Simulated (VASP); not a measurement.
Here is a VASP 6.6.1 calculation.

Contents of INCAR:

```
  PREC = Accurate
  ENCUT = 520
  EDIFF = 1E-6
  ISMEAR = -1
  SIGMA = 0.06122561905347299
  LREAL = False
  LASPH = True
  NELM = 80
  ALGO = Normal
  ISIF = 2
  LWAVE = False
  LCHARG = False
  GGA = PE
  NBANDS = 12
```

File KPOINTS:

```
Automatic mesh
0
Gamma
  47 47 47
```

File POSCAR:

```
Mn
1.0
    2.3281738287      0.0000000000      0.0000000000
    0.0000000000      2.3281738287      0.0000000000
    0.0000000000      0.0000000000      2.3281738287
Mn
1
Direct
    0.0000000000      0.0000000000      0.0000000000
```

Potentials or basis: VASP PAW PBE potentials, release 64 (Mn_pv).

Command:

```bash
$ cat potpaw_PBE.64/Mn_pv/POTCAR > POTCAR
$ mpirun -np 1 vasp_std > vasp.out
```

Question: What does it give for the pressure?

Answer: -10.8 GPa.

Question: Estimate the band gap on the k mesh.

Answer: Zero (an odd number of electrons rules out a gap without spin polarisation).

Caveat: the cell stands under tension; the run has no spin polarisation. Spin polarisation is off, so any magnetic state and its effect on volume and gap are missing.

Cost: a run of the PBE single point behind this took 2.4 min of wall time on one MPI rank of Intel Xeon Platinum 8375C (Ice Lake). The host was shared with other jobs, which can slow a run.
